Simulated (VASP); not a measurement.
Set up this calculation in VASP 6.6.1, as the native input.

```
Task                   : single point
Functional             : PBE
Potentials or basis    : VASP PAW PBE potentials, release 64 (Ta_pv, Si, W_sv)
Cutoff                 : 500 eV
k mesh                 : 4 × 4 × 4
Occupations            : gaussian, width 0.2 eV
Spin                   : no spin polarisation
Dipole correction      : no
Further INCAR settings : ALGO = Normal; EDIFF = 1e-06; NBANDS = 30
```

The structure of TaSi4W lies in POSCAR:

```
TaSi4W
1.0
    2.3057976458     -4.0050517613      0.0000000000
    2.3057976458      4.0050517613      0.0000000000
    0.0000000000      0.0000000000      4.6238204981
Ta Si W
1 4 1
Direct
    0.0000000000      0.0000000000      0.0000000000
    0.1653750107      0.8346249893      0.5000000000
    0.8346249893      0.1653750107      0.5000000000
    0.6650294748      0.3349705252      0.0000000000
    0.3349705252      0.6650294748      0.0000000000
    0.5000000000      0.5000000000      0.5000000000
```

The input as run:

INCAR

```
PREC = Accurate
ENCUT = 500
EDIFF = 1E-6
ISMEAR = 0
SIGMA = 0.2
LREAL = F
LASPH = T
NELM = 120
ALGO = Normal
ISIF = 2
LWAVE = F
LCHARG = F
GGA = PE
NBANDS = 30
GGA_COMPAT = F
```

KPOINTS

```
regular mesh
0
Gamma
  4 4 4
```

Potentials or basis: VASP PAW PBE potentials, release 64 (Ta_pv, Si, W_sv).

Run with:

```console
$ cat potpaw_PBE.64/Ta_pv/POTCAR potpaw_PBE.64/Si/POTCAR potpaw_PBE.64/W_sv/POTCAR > POTCAR
$ mpirun -np 1 vasp_std > vasp.out
```

It gave:

The pressure is 0.0 GPa. The largest force is 0.018 eV/Å and the band gap on the k mesh is zero (an odd number of electrons rules out a gap without spin polarisation).

Caveat: the k points lie up to 0.39 Å⁻¹ apart, too coarse for converged energies and pressures of a metal; spin-orbit coupling is left out, which moves the levels of the heavy elements; an odd number of electrons without spin polarisation forces a metal; a magnetic or distorted state may lie lower.

Run time: 52 s on 1 thread of Intel Xeon 8481C, with other jobs on the host, peak memory 0.23 GiB.
